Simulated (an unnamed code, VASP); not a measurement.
**ZnTe3O: VASP beside the unnamed code**

```xyz
5
Lattice="4.7008 0.0000 0.0000 0.0000 4.7008 0.0000 0.0000 0.0000 4.7222" Properties=species:S:1:pos:R:3 pbc="T T T"
Zn    2.3504    2.3504    2.2761
Te    2.3504    2.3504    0.0756
Te    2.3504    0.0000    2.4320
Te    0.0000    2.3504    2.4320
O     0.0000    0.0000    0.0000
```

Change from the starting cell: species swapped into the BaTiO3 type (P4mm, No. 99).

Alike in both runs: task relaxation of cell and atoms; functional PBE; k mesh 4 × 4 × 4; occupations gaussian, width 0.1 eV; no spin polarisation.

|  | VASP | unnamed code |
| --- | --- | --- |
| version | VASP 6.6.1 | unnamed code |
| potentials or method | VASP PAW PBE potentials, release 64 (Zn, Te, O), cutoff 600 eV | scalar-relativistic, plane waves, PAW |
| valence electrons in the cell | 36 | 66 |

```tsv
	VASP	unnamed code	unnamed code less VASP
gap on the k mesh at the Fermi level, each at its own relaxed structure (eV)	none	none	-
relaxed volume (Å³/atom)	28.67	28.99	+0.319
relaxed length of the cell vector where the two differ most in proportion (Å)	6.104	6.165	+0.0615
```

A gap of «none» marks a metal or a gap that the smearing closes. VASP's potentials hold 36 valence electrons a cell and the unnamed code's 66, so a difference there can come from the potentials and not from the codes.

Spin-orbit coupling is off throughout. Noted on VASP's run: the volume moved by over 15 %.

Time and hardware:

- unnamed code: 179 s of wall time on 1 thread of an Intel Xeon Platinum 8259CL (Skylake/Cascade Lake), started by `dft run input.yaml --threads 1 --pin off --max-ram 2560MiB --backend cpu --events-out ev --progress --plain --runs-dir out`.

Each time is that of a single run on a shared host, so it is rough. The unnamed code's time covers its whole relaxation, of 20 steps. The unnamed code was a development build.
